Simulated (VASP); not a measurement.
Runs of VASP 6.6.1 on SiAu3. The structure is cubic, space group Fm-3m (No. 225). Conventional cell: a = 6.571 Å, b = 6.571 Å, c = 6.571 Å, α = 90.00°, β = 90.00°, γ = 90.00°. Within 3.7 Å of Si (site symmetry m-3m) lie 14 Au at 2.85 to 3.29 Å. Au (site symmetry -43m) has 4 Si at 2.85 Å and 10 Au at 2.85 to 3.29 Å within 3.7 Å. Within 3.7 Å of Au (site symmetry m-3m) lie 8 Au at 2.85 Å and 6 Si at 3.29 Å. 

```csv
level,potentials or basis,gap on the mesh (eV),pressure (GPa)
RPBE,"VASP PAW PBE potentials, release 64 (Si, Au)",none,1.8
LDA,"VASP PAW LDA potentials, release 64 (Si, Au)",none,(a)
revPBE,"VASP PAW PBE potentials, release 64 (Si, Au)",none,1.0
PBEsol,"VASP PAW PBE potentials, release 64 (Si, Au)",none,-7.5
```

Alike in all rows: task single point; no spin polarisation; cell as given; k mesh 6 × 6 × 6; cutoff (eV) 500; smearing methfessel-paxton 0.1 eV.

Task: Estimate the missing entries.

Result: (a) -10.1.

Caveats: spin-orbit coupling is left out, which moves the levels of the heavy elements; the PAW data sets were made with another functional, which shifts forces and pressure a little (at least some runs); the cell stands under tension (at least some runs).

A k mesh can miss the band edges, and the runs leave out spin-orbit coupling on Au.

A gap of «none» marks levels without a gap at the run's occupations.

Wall-clock times with 4 atoms in the input: PBEsol single point, 16 s; LDA single point, 20 s; RPBE single point, 25 s; revPBE single point, 27 s. They ran on one MPI rank of Intel Xeon 8481C. Launch command: `mpirun -np 1 vasp_std > vasp.out`. This isn't a like-for-like benchmark. The hosts were shared with other jobs.
